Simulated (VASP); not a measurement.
# RaCl2 (Fm-3m) in VASP: a series of runs

The runs below take RaCl2 through single point, with PBE.

Program: VASP 6.6.1. These are calculated values, not measurements. Logs are shortened: lines on timing, memory, paths and dates and some standing lists are left out, and cuts for length are marked.

**1. The cell of the first run**

The structure is cubic, space group Fm-3m (No. 225). Conventional cell: a = 8.082 Å, b = 8.082 Å, c = 8.082 Å, α = 90.00°, β = 90.00°, γ = 90.00°. Within 4.6 Å of Ra (site symmetry m-3m) lie 8 Cl at 3.50 Å. Within 4.6 Å of Cl (site symmetry -43m) lie 4 Ra at 3.50 Å and 6 Cl at 4.04 Å.

**2. Single point, PBE**

File INCAR:

```
PREC = Accurate
ENCUT = 520
EDIFF = 1E-6
ISMEAR = 0
SIGMA = 0.05
LREAL = False
LASPH = True
NELM = 60
ALGO = Normal
ISIF = 2
LWAVE = False
LCHARG = False
GGA = PE
NBANDS = 19
```

File KPOINTS:

```
regular mesh
0
Gamma
  8 8 8
```

File POSCAR:

```
RaCl2
1.0
    0.0000000000      4.0411565918      4.0411565918
    4.0411565918      0.0000000000      4.0411565918
    4.0411565918      4.0411565918      0.0000000000
Ra Cl
1 2
Direct
    0.0000000000      0.0000000000      0.0000000000
    0.2500000000      0.2500000000      0.2500000000
    0.7500000000      0.7500000000      0.7500000000
```

Potentials or basis: VASP PAW PBE potentials, release 64 (Ra_sv, Cl).

Run with:

```console
$ cat potpaw_PBE.64/Ra_sv/POTCAR potpaw_PBE.64/Cl/POTCAR > POTCAR
$ mpirun -np 1 vasp_std > vasp.out
```

OUTCAR:

```text
PREC = Accurate
   ENCUT = 520
   EDIFF = 1E-6
   ISMEAR = 0
   LREAL = False
   LASPH = True
   NELM = 60
   ISIF = 2
   GGA = PE

 ion  position               nearest neighbor table
   1  0.000  0.000  0.000-
   2  0.250  0.250  0.250-
   3  0.750  0.750  0.750-

  LATTYP: Found a face centered cubic cell.
 ALAT       =     8.0823131836

  Lattice vectors:

 A1 = (   0.0000000000,   4.0411565918,   4.0411565918)
 A2 = (   4.0411565918,   0.0000000000,   4.0411565918)
 A3 = (   4.0411565918,   4.0411565918,   0.0000000000)

Analysis of symmetry for initial positions (statically):
=====================================================================
 Subroutine PRICEL returns:
 Original cell was already a primitive cell.

 Routine SETGRP: Setting up the symmetry group for a
 face centered cubic supercell.

 Subroutine GETGRP returns: Found 48 space group operations
 (whereof 48 operations were pure point group operations)
 out of a pool of 48 trial point group operations.

The static configuration has the point symmetry O_h .

Analysis of symmetry for dynamics (positions and initial velocities):
=====================================================================
 Subroutine PRICEL returns:
 Original cell was already a primitive cell.

 Routine SETGRP: Setting up the symmetry group for a
 face centered cubic supercell.

 Subroutine GETGRP returns: Found 48 space group operations
 (whereof 48 operations were pure point group operations)
 out of a pool of 48 trial point group operations.

The dynamic configuration has the point symmetry O_h .

 Subroutine INISYM returns: Found 48 space group operations
 (whereof 48 operations are pure point group operations),
 and found     1 'primitive' translations

----------------------------------------------------------------------------------------

                                     Primitive cell

  volume of cell :     131.9918

  direct lattice vectors                    reciprocal lattice vectors
     0.000000000  4.041156592  4.041156592    -0.123726955  0.123726955  0.123726955
     4.041156592  0.000000000  4.041156592     0.123726955 -0.123726955  0.123726955
     4.041156592  4.041156592  0.000000000     0.123726955  0.123726955 -0.123726955

[... 69 lines left out ...]
   total plane-waves  NPLWV = 110592
   dimension x,y,z NGX =    48 NGY =   48 NGZ =   48
   dimension x,y,z NGXF=    96 NGYF=   96 NGZF=   96
   ions per type =               1   2
   NGX,Y,Z   is equivalent  to a cutoff of  13.96, 13.96, 13.96 a.u.
   NGXF,Y,Z  is equivalent  to a cutoff of  27.93, 27.93, 27.93 a.u.
 SYSTEM =  unknown system
   PREC   = accura    normal or accurate (medium, high low for compatibility)
   ISTART =      0    job   : 0-new  1-cont  2-samecut
   ICHARG =      2    charge: 1-file 2-atom 10-const
   ISPIN  =      1    spin polarized calculation?
   LNONCOLLINEAR =      F non collinear calculations
   LSORBIT =      F    spin-orbit coupling
   LASPH  =      T    aspherical Exc in radial PAW
   ENCUT  =  520.0 eV  38.22 Ry    6.18 a.u.  10.63 10.63 10.63*2*pi/ulx,y,z
   NELM   =     60;   NELMIN=  2; NELMDL= -5     # of ELM steps
   EDIFF  = 0.1E-05   stopping-criterion for ELM
   LREAL  =      F    real-space projection
   EDIFFG = 0.1E-04   stopping-criterion for IOM
   NSW    =      0    number of steps for IOM
   IBRION =     -1    ionic relax: 0-MD 1-quasi-New 2-CG
   NFREE  =      0    steps in history (QN), initial steepest desc. (CG)
   ISIF   =      2    stress and relaxation
   ISYM   =      2    0-nonsym 1-usesym 2-fastsym
   POTIM  = 0.5000    time-step for ionic-motion
   TEBEG  =    0.0;   TEEND  =   0.0 temperature during run
   PSTRESS=    0.0 pullay stress
   NELECT =      24.0000    total number of electrons
   NUPDOWN=      -1.0000    fix difference up-down
   EMIN   =  10.00;   EMAX   =-10.00  energy-range for DOS
[... 5 lines left out ...]
     AMIX     =   0.40;   BMIX     =  1.00
     AMIX_MAG =   1.60;   BMIX_MAG =  1.00
  volume/ion in A,a.u.               =      44.00       296.91
  Fermi-wavevector in a.u.,A,eV,Ry     =   0.927462  1.752649 11.703544  0.860186
  Thomas-Fermi vector in A             =   2.053535
   LORBIT       =      0    0 simple, 1 ext, 2 COOP (PROOUT), +10 PAW based schemes
   GGA     = PE    functional components
   LHFCALC =     F    Hartree Fock is set to
   AEXX    =    0.0000 exact exchange contribution
   IVDW    =     0    specifies the selected vdW correction
   LEPSILON=     F    determine dielectric tensor
   LRPA    =     F    only Hartree local field effects (RPA)
 non-spin polarized calculation
 Gauss-broadening in eV      SIGMA  =   0.05
  energy-cutoff  :      520.00
  volume of cell :      131.99
 maximum number of plane-waves:      3584
 NGX is ok and might be reduce to    48
   NGX = 21   NGY = 21   NGZ = 21

 number of electron      23.9999997 magnetization

 Free energy of the ion-electron system (eV)
  ---------------------------------------------------
  ext. energy  EPLUGINS =         0.00000000
  ---------------------------------------------------
  free energy    TOTEN  =       -12.29330108 eV

  energy without entropy =      -12.29330108  energy(sigma->0) =      -12.29330108

 E-fermi :  -0.9923     XC(G=0):  -7.0242

 val. band max:       -1.2453610750   @ k =   0.5000   0.5000   0.0000
 cond. band min:       3.1857850369   @ k =   0.0000   0.0000   0.0000
 fundamental gap:      4.4311461119
 Fermi energy:        -0.9923230956

 k-point     1 :       0.0000    0.0000    0.0000
  band No.  band energies     occupation
      1     -28.8311      2.00000
      2     -13.5106      2.00000
      3     -13.2621      2.00000
      4     -10.4491      2.00000
      5     -10.4491      2.00000
      6     -10.4491      2.00000
[... 505 lines left out ...]
      6     -10.3586      2.00000
[... 11 lines left out ...]
     18       6.6056      0.00000
     19       7.2628      0.00000

 [... further k-points ...]
[... 5 lines left out ...]
  --------------------------------------------------------------------------------------
  -------------------------------------------------------------------------------------
  Total       -2.8072874     -2.8072874     -2.8072874      0.0000000      0.0000000      0.0000000
  in kB      -34.0761430    -34.0761430    -34.0761430      0.0000000      0.0000000      0.0000000
  external PRESSURE =     -34.0761430 kB  Pullay stress =       0.0000000 kB

 VOLUME and BASIS-vectors are now :
 -----------------------------------------------------------------------------
  energy-cutoff  :      520.00
  volume of cell :      131.99
      direct lattice vectors                 reciprocal lattice vectors
     0.000000000  4.041156592  4.041156592    -0.123726955  0.123726955  0.123726955
     4.041156592  0.000000000  4.041156592     0.123726955 -0.123726955  0.123726955
     4.041156592  4.041156592  0.000000000     0.123726955  0.123726955 -0.123726955

 POSITION                                       TOTAL-FORCE (eV/Angst)
 -----------------------------------------------------------------------------------
      0.00000      0.00000      0.00000         0.000000      0.000000     -0.000000
      2.02058      2.02058      2.02058         0.000000      0.000000      0.000000
      6.06173      6.06173      6.06173        -0.000000     -0.000000     -0.000000
 -----------------------------------------------------------------------------------
    total drift:                               -0.000000     -0.000000     -0.000000

  FREE ENERGIE OF THE ION-ELECTRON SYSTEM (eV)
  ---------------------------------------------------
  free  energy   TOTEN  =       -12.2933010789 eV

  energy  without entropy=      -12.2933010789  energy(sigma->0) =      -12.29330108
```

Wall time 1.9 min (1 thread of Intel Xeon Platinum 8488C (Sapphire Rapids), shared host); peak memory 0.36 GiB.

What came out:

```
Free energy            : -12.2933 eV
Pressure               : -3.4 GPa
Band gap on the k mesh : 4.43 eV (least direct gap 4.52 eV)
```

Caveat: the cell stands under tension; spin-orbit coupling is left out, which moves the levels of the heavy elements.

**3. Single point, PBE (36.87 Å³/atom)**

This run uses another cell than the first one, of 36.87 Å³/atom.

File INCAR:

```
ALGO = Normal
EDIFF = 1E-6
ENCUT = 520
GGA = PE
ISIF = 2
ISMEAR = 0
LASPH = True
LCHARG = False
LREAL = False
LWAVE = False
NBANDS = 19
NELM = 80
PREC = Accurate
SIGMA = 0.05
```

File KPOINTS:

```
k-points
0
Gamma
  8 8 8
```

File POSCAR:

```
RaCl2
1.0
    0.0000000000      3.8100637943      3.8100637943
    3.8100637943      0.0000000000      3.8100637943
    3.8100637943      3.8100637943      0.0000000000
Ra Cl
1 2
Direct
    0.0000000000      0.0000000000      0.0000000000
    0.2500000000      0.2500000000      0.2500000000
    0.7500000000      0.7500000000      0.7500000000
```

Potentials or basis: VASP PAW PBE potentials, release 64 (Ra_sv, Cl).

Run with:

```console
$ cat potpaw_PBE.64/Ra_sv/POTCAR potpaw_PBE.64/Cl/POTCAR > POTCAR
$ mpirun -np 1 vasp_std > vasp.out
```

It took 36 s on 1 thread of AMD EPYC 9R45 (Zen 5), shared host; peak memory 0.25 GiB.

It converged, with:

```
Free energy            : -12.5909 eV
Pressure               : -0.6 GPa
Band gap on the k mesh : 5.04 eV (least direct gap 5.11 eV)
```

Levels at points of the mesh, in eV from the valence-band top:
| k point | band 8 | band 9 | band 10 | band 11 | band 12 | band 13 | band 14 | band 15 | band 16 | band 17 |
| --- | --- | --- | --- | --- | --- | --- | --- | --- | --- | --- |
| (0.00, 0.00, 0.00) | -1.40 | -1.40 | -0.07 | -0.07 | -0.07 | 5.04 | 6.49 | 6.49 | 9.63 | 9.63 |
| (0.50, 0.00, 0.00) | -0.99 | -0.89 | -0.60 | -0.39 | -0.39 | 7.03 | 7.03 | 7.40 | 7.40 | 8.57 |
| (0.50, 0.50, 0.00) | -0.81 | -0.81 | -0.22 | -0.22 | 0.00 | 5.86 | 7.05 | 8.06 | 8.52 | 8.52 |

Caveat: spin-orbit coupling is left out, which moves the levels of the heavy elements.
